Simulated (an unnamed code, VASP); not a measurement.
## One calculation of LaNbO, two programs

```
La Nb O
1.0
     3.28191    0.00000    0.00000
    -1.64095    2.84221    0.00000
     0.00000    0.00000   11.49775
La Nb O
2 2 2
Direct
  0.00000 0.00000 0.72280
  0.00000 0.00000 0.22280
  0.66667 0.33333 0.96708
  0.33333 0.66667 0.46708
  0.33333 0.66667 0.07012
  0.66667 0.33333 0.57012
```

Change from the starting cell: species swapped into the NdAgSn type (P6_3mc, No. 186).

Alike in both runs: functional PBE; k mesh 6 × 6 × 4; occupations gaussian, width 0.1 eV; no spin polarisation.

The unnamed code relaxed the structure, and its values are those at the end. VASP's run is a single point on that final structure, the one shown.

|  | VASP | unnamed code |
| --- | --- | --- |
| version | VASP 6.6.1 | unnamed code |
| potentials or method | VASP PAW PBE potentials, release 64 (La, Nb_sv, O) | scalar-relativistic, plane waves, PAW |
| plane-wave cutoff (eV) | 520 | 420 |
| valence electrons in the cell | 60 | 60 |

VASP gave:

| Item | Value |
| --- | --- |
| gap on the k mesh at the Fermi level (eV) | none |
| pressure (GPa) | -0.3 |
| rms of the force components (eV/Å) | 0.005 |

Estimate the unnamed code's values.

gap on the k mesh at the Fermi level (eV): none; pressure (GPa): -0.1; rms of the force components (eV/Å): 0.002.

A gap of «none» marks a metal or a gap that the smearing closes.

The k mesh is coarse, so the values compare programs but aren't converged. Neither program's run includes spin-orbit coupling.

Cost of the runs:

|  | unnamed code | VASP |
| --- | --- | --- |
| wall time | 10 min | not given |
| run on | 1 thread | 1 core |
| processor | AMD EPYC (Zen 3) | Intel Xeon Platinum 8259CL (Skylake/Cascade Lake) |
| launch command | `dft run input.yaml --threads 1 --pin off --max-ram 2560MiB --backend cpu --events-out ev --progress --plain --runs-dir out` | `mpirun -np 1 vasp_std > vasp.out` |

Each run was timed once on a shared host, so it is rough. The unnamed code's time covers its whole relaxation, of 30 steps. The unnamed code was a development build. These times show the scale of the cost.
